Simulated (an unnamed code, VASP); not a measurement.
# One calculation of Sc2S, two programs

Contents of INCAR:

```
SYSTEM = Sc2S
PREC = Accurate ; ENCUT = 520
EDIFF = 1E-7 ; ISMEAR = -1
SIGMA = 0.05 ; LREAL = .False.
LASPH = .True. ; NELM = 80
ALGO = Normal ; ISIF = 2
LWAVE = .False. ; LCHARG = .True.
GGA = PE ; LELF = .True.
LVHAR = .True. ; NBANDS = 21
```

KPOINTS

```
regular mesh
0
Gamma
  12 12 12
  0 0 0
```

The input POSCAR:

```
Sc2S
1.0
    1.5655655238     -0.9038796766      4.3793450835
    0.0000000000      1.8077593532      4.3793450835
   -1.5655655238     -0.9038796766      4.3793450835
S Sc
1 2
Direct
    0.0000000000      0.0000000000      0.0000000000
    0.2342688736      0.2342688736      0.2342688736
    0.7657311264      0.7657311264      0.7657311264
```

Input for the unnamed code:

```yaml
crystal:
  lattice:
    - [1.5655655238, -0.9038796766, 4.3793450835]
    - [0.0, 1.8077593532, 4.3793450835]
    - [-1.5655655238, -0.9038796766, 4.3793450835]
  atoms:
    - { symbol: S, position: [0.0, 0.0, 0.0] }
    - { symbol: Sc, position: [0.2342688736, 0.2342688736, 0.2342688736] }
    - { symbol: Sc, position: [0.7657311264, 0.7657311264, 0.7657311264] }
kpoints:
  mp_grid: { grid: [12, 12, 12] }
  band_path:
    path:
      - [0.0, 0.0, 0.0]
      - [0.5, 0.5, 0.5]
      - [0.804933771, 0.195066229, 0.5]
      - [0.5, -0.195066229, 0.195066229]
      - [0.5, 0.0, 0.0]
      - [0.0, 0.0, 0.0]
      - [0.3475331145, -0.3475331145, 0.0]
      - [0.6524668855, 0.0, 0.3475331145]
      - [0.5, 0.0, 0.5]
    npoints: 8
scf:
  occupations: { method: fermi_dirac, width: 0.05 }
hamiltonian:
  xc: pbe
  pseudopotentials: { kind: all_electron, lapw: { basis_error: 0.0005 } }
output:
  forces: true
  stress: true
  eigenvalues: true
  populations: true
```

Change from the starting cell: volume scaled by 0.6, LAPW.

Alike in both runs: task single point; functional PBE; k mesh 12 × 12 × 12; occupations fermi-dirac, width 0.05 eV; no spin polarisation.

|  | VASP | unnamed code |
| --- | --- | --- |
| version | VASP 6.6.1 | unnamed code |
| potentials or method | VASP PAW PBE potentials, release 64 (S, Sc_sv), cutoff 520 eV | all-electron LAPW, scalar-relativistic |

|  | VASP | unnamed code | unnamed code less VASP |
| --- | --- | --- | --- |
| pressure (GPa) | 89.9 | 88.8 | -1.08 |
| rms of the force components (eV/Å) | 0.024 | 0.005 | -0.0189 |

Atom by atom the forces differ by 0.019 eV/Å (rms over components). Both programs put the cell under a high pressure, so it lies far from rest at this level. The unnamed code ran all-electron here, and VASP with PAW potentials.

Noted on VASP's run: the cell as given lies far from equilibrium.

Time and hardware:

|  | unnamed code | VASP |
| --- | --- | --- |
| wall time | 65 s | not given |
| run on | 1 thread | 1 core |
| processor | Intel Xeon Platinum 8375C (Ice Lake) | virtual AMD Turin |
| launch command | `dft run input.yaml --threads 1 --pin off --max-ram 3072MiB --backend cpu --events-out ev --progress --plain --runs-dir out` | `mpirun -np 1 vasp_std > vasp.out` |

Each run was timed once on a host shared with other jobs, which can slow it. A run may also have computed things that aren't shown. The unnamed code was a development build.
